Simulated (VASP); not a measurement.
A run of VASP 6.6.1 is set up as follows.

Contents of INCAR:

```
PREC = Accurate
ENCUT = 400
EDIFF = 1E-6
ISMEAR = 0
SIGMA = 0.04
LREAL = F
LASPH = T
NELM = 120
ALGO = Normal
ISIF = 2
LWAVE = F
LCHARG = F
LDIPOL = T
IDIPOL = 3
DIPOL = 0.5 0.5 0.617
GGA = PS
IVDW = 12
NBANDS = 20
GGA_COMPAT = F
NELMDL = -8
```

Contents of KPOINTS:

```
regular mesh
0
Gamma
  12 12 1
```

Contents of POSCAR:

```
MoSeS
1.0
    3.1462484848      0.0000000000      0.0000000000
   -1.5731242424      2.7247311145      0.0000000000
    0.0000000000      0.0000000000     24.5200000000
S Mo Se
1 1 1
Direct
    0.3333333333      0.6666666667      0.5521300793
    0.0000000000      0.0000000000      0.6147919612
    0.3333333333      0.6666666667      0.6847416552
```

Potentials or basis: VASP PAW PBE potentials, release 64 (S, Mo_sv, Se).

Run with:

```console
$ cat potpaw_PBE.64/S/POTCAR potpaw_PBE.64/Mo_sv/POTCAR potpaw_PBE.64/Se/POTCAR > POTCAR
$ mpirun -np 1 vasp_std > vasp.out
```

(1) What does it give for the largest force?

(2) Predict the dispersion energy per atom.

Answers

(1) 0.097 eV/Å.

(2) -0.275 eV.

Caveat: the PAW data sets were made with another functional, which shifts forces and pressure a little.

Cost: the PBEsol+D3(BJ) single point behind this (3 atoms in its input) took 1.7 min (wall time) on one MPI rank of Intel Xeon (Emerald Rapids). The host was shared with other jobs, which can slow a run.
